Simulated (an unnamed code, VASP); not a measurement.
**AlGa3N4 in VASP and in the unnamed code**

The input INCAR:

```
PREC = Accurate
ENCUT = 520
EDIFF = 1E-6
ISMEAR = 0
SIGMA = 0.05
LREAL = Auto
LASPH = T
NELM = 60
ALGO = Normal
ISIF = 2
LWAVE = F
LCHARG = T
GGA = PS
LELF = T
LVHAR = T
NBANDS = 76
```

Contents of KPOINTS:

```
regular mesh
0
Gamma
  6 6 3
```

File POSCAR:

```
AlGa3N4
1.0
    0.0000000000     -4.4676279353      0.0000000000
    0.0000000000      0.0000000000     -4.4676279353
    8.9352558707     -1.4890603908     -1.4890603908
Al Ga N
2 6 8
Direct
    0.7287771250      0.7287771250      0.8137500000
    0.8954271250      0.8954271250      0.3137500000
    0.4787521250      0.9787521250      0.0637500000
    0.3121021250      0.8121021250      0.5637500000
    0.9787521250      0.4787521250      0.0637500000
    0.8121021250      0.3121021250      0.5637500000
    0.2287771250      0.2287771250      0.8137500000
    0.3954271250      0.3954271250      0.3137500000
    0.1812203017      0.6912821425      0.1912654602
    0.0145703017      0.5246321425      0.6912654602
    0.6912821425      0.1812203017      0.1912654602
    0.5246321425      0.0145703017      0.6912654602
   -0.0670778925     -0.0670778925      0.9362345398
    0.0995721075      0.0995721075      0.4362345398
    0.4429839483      0.4429839483      0.9362345398
    0.6096339483      0.6096339483      0.4362345398
```

Input for the unnamed code:

```yaml
crystal:
  lattice:
    - [0.0, -4.4676279353, 0.0]
    - [0.0, 0.0, -4.4676279353]
    - [8.9352558707, -1.4890603908, -1.4890603908]
  atoms:
    - { symbol: Al, position: [0.728777125, 0.728777125, 0.81375] }
    - { symbol: Al, position: [0.895427125, 0.895427125, 0.31375] }
    - { symbol: Ga, position: [0.478752125, 0.978752125, 0.06375] }
    - { symbol: Ga, position: [0.312102125, 0.812102125, 0.56375] }
    - { symbol: Ga, position: [0.978752125, 0.478752125, 0.06375] }
    - { symbol: Ga, position: [0.812102125, 0.312102125, 0.56375] }
    - { symbol: Ga, position: [0.228777125, 0.228777125, 0.81375] }
    - { symbol: Ga, position: [0.395427125, 0.395427125, 0.31375] }
    - { symbol: "N", position: [0.1812203017, 0.6912821425, 0.1912654602] }
    - { symbol: "N", position: [0.0145703017, 0.5246321425, 0.6912654602] }
    - { symbol: "N", position: [0.6912821425, 0.1812203017, 0.1912654602] }
    - { symbol: "N", position: [0.5246321425, 0.0145703017, 0.6912654602] }
    - { symbol: "N", position: [-0.0670778925, -0.0670778925, 0.9362345398] }
    - { symbol: "N", position: [0.0995721075, 0.0995721075, 0.4362345398] }
    - { symbol: "N", position: [0.4429839483, 0.4429839483, 0.9362345398] }
    - { symbol: "N", position: [0.6096339483, 0.6096339483, 0.4362345398] }
basis:
  ecutwfc: 420
kpoints:
  mp_grid: { grid: [6, 6, 3] }
hamiltonian:
  xc: pbesol
scf:
  occupations: { method: gaussian, width: 0.05 }
output:
  forces: true
  stress: true
  eigenvalues: true
```

Alike in both runs: task single point; functional PBEsol; k mesh 6 × 6 × 3; occupations gaussian, width 0.05 eV; no spin polarisation.

```csv
,VASP,unnamed code
version,VASP 6.6.1,unnamed code
potentials or method,"VASP PAW PBE potentials, release 64 (Al, Ga_d, N)","scalar-relativistic, plane waves, PAW"
plane-wave cutoff (eV),520,420
valence electrons in the cell,124,124
```

```csv
,VASP,unnamed code,unnamed code less VASP
gap on the k mesh at the Fermi level (eV),0.87,0.86,-0.008
least direct gap on the mesh (eV),0.98,0.97,-0.007
pressure (GPa),-1.8,-1.7,+0.10
"traceless stress, the component that is largest in VASP (GPa)",-6.98,-6.95,+0.030
rms of the force components (eV/Å),0.790,0.794,+0.0042
```

VASP's potentials were made for PBE, not for PBEsol. Atom by atom the forces differ by 0.009 eV/Å (rms over components).

Cost of the runs:

- unnamed code: 27 s of wall time on 2 threads of an Arm Neoverse V1, started by `dft run input.yaml --threads 2 --pin off --max-ram 5120MiB --backend cpu --events-out ev --progress --plain --runs-dir out`.

Each run was timed once on a shared host, so it is rough. A time includes anything else that the run computed. The unnamed code was a development build.
